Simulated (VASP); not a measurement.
Pd, 1 atom in the cell. Symmetry: Fm-3m, No. 225, cubic system. The conventional cell has a = 3.839 Å, b = 3.839 Å, c = 3.839 Å, α = 90.00°, β = 90.00°, γ = 90.00°. Pd (site symmetry m-3m) has 12 Pd at 2.71 Å within 3.6 Å. 

```yaml
Program: VASP 6.6.1
Task: relaxation of cell and atoms
Functional: LDA
Potentials_or_basis: VASP PAW LDA potentials, release 64 (Pd)
Cutoff: 500 eV
k_mesh: 20 × 20 × 20
Occupations: fermi-dirac, width 0.15 eV
Spin: no spin polarisation
Dipole_correction: no
Further_INCAR_settings: ALGO = Normal; EDIFF = 1e-07; IBRION = 2; EDIFFG = -0.001; NSW = 80; ISIF = 3
```

Potentials or basis: VASP PAW LDA potentials, release 64 (Pd).

Command:

```bash
$ cat potpaw_LDA.64/Pd/POTCAR > POTCAR
$ mpirun -np 1 vasp_std > vasp.out
```

Hardware: 1 thread of Intel(R) Xeon(R) Processor (Emerald Rapids), with other jobs on the host.

**Question.** Estimate the wall time of this run.

**Answer.** Wall time 52 s on 1 thread of Intel(R) Xeon(R) Processor (Emerald Rapids) (shared host), peak memory 0.15 GiB. Counts: scf iterations 25, k points 256, ion steps 3.
